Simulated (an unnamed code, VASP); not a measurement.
One calculation of BN, two programs

```xyz
4
Lattice="2.3970 0.0000 0.0000 -1.1985 2.1550 0.0000 0.0000 0.0000 6.7336" Properties=species:S:1:pos:R:3 pbc="T T T"
B     0.0000    1.4102    1.6834
B     1.1985    0.7448    5.0502
N     0.0000    1.4765    5.0502
N     1.1985    0.6784    1.6834
```

Change from the starting cell: normal strain along x -0.0367, normal strain along z +0.0367.

Alike in both runs: functional LDA; k mesh 12 × 12 × 4; occupations gaussian, width 0.05 eV; no spin polarisation.

The unnamed code relaxed the structure, and its values are those at the end. VASP's run is a single point on that final structure, the one shown.

```csv
,VASP,unnamed code
version,VASP 6.6.1,unnamed code
potentials or method,"VASP PAW LDA potentials, release 64 (B, N), cutoff 520 eV","scalar-relativistic, plane waves, PAW"
valence electrons in the cell,16,16
```

The unnamed code gave:

- gap on the k mesh at the Fermi level (eV): 4.06
- least direct gap on the mesh (eV): 4.69
- pressure (GPa): 14.6
- rms of the force components (eV/Å): 0.004

Problem. Estimate VASP's values.

Solution. gap on the k mesh at the Fermi level (eV): 4.04; least direct gap on the mesh (eV): 4.68; pressure (GPa): 15.2; rms of the force components (eV/Å): 0.002.

LDA's correlation is that of Perdew and Zunger in VASP and of Perdew and Wang (1992) in the unnamed code. The unnamed code's warnings: stress scf threshold loose.

How long it took:

- unnamed code: 7.8 s of wall time on 1 thread of an Intel Xeon 6975P-C (Granite Rapids), started by `dft run input.yaml --threads 1 --pin off --max-ram 2048MiB --backend cpu --events-out ev --progress --plain --runs-dir out`.

Each run was timed once on a host shared with other jobs, which can slow it. The unnamed code's time covers its whole relaxation, of 4 steps. The unnamed code was a development build.
